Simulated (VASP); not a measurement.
Here is a VASP 6.6.1 calculation.

Contents of INCAR:

```
  ALGO = Normal
  EDIFF = 1E-6
  ENCUT = 500
  GGA = PE
  GGA_COMPAT = False
  ISIF = 2
  ISMEAR = 1
  LASPH = True
  LCHARG = False
  LDAU = True
  LDAUJ = 0 0
  LDAUL = 2 -1
  LDAUPRINT = 1
  LDAUTYPE = 2
  LDAUU = 5 0
  LMAXMIX = 4
  LREAL = False
  LWAVE = False
  NBANDS = 34
  NELM = 200
  PREC = Accurate
  SIGMA = 0.005
```

KPOINTS

```
k-points
0
Gamma
  4 4 4
```

The input POSCAR:

```
AgI2
1.0
    0.0000000000      4.5442100000      4.5442100000
    4.5442100000      0.0000000000      4.5442100000
    4.5442100000      4.5442100000      0.0000000000
Ag I
2 4
Direct
    0.0000000000      0.0000000000      0.0000000000
    0.2500000000      0.2500000000      0.2500000000
    0.6250000000      0.6250000000      0.6250000000
    0.1250000000      0.6250000000      0.6250000000
    0.6250000000      0.6250000000      0.1250000000
    0.6250000000      0.1250000000      0.6250000000
```

Potentials or basis: VASP PAW PBE potentials, release 64 (Ag, I).

Command:

```bash
$ cat potpaw_PBE.64/Ag/POTCAR potpaw_PBE.64/I/POTCAR > POTCAR
$ mpirun -np 1 vasp_std > vasp.out
```

(1) What does it give for the band gap on the k mesh?

(2) Estimate the pressure.

## Answers

(1) zero (bands 25 and 26 overlap by 1.12 eV).

(2) 6.6 GPa.

Caveat: the cell stands under pressure; spin-orbit coupling is left out, which moves the levels of the heavy elements; U without spin polarisation on a metal has little footing.

The PBE+U single point behind this (6 atoms in its input) took 42 s (wall time) on one MPI rank of Intel Xeon 8481C. The host was shared, so the time is rough.
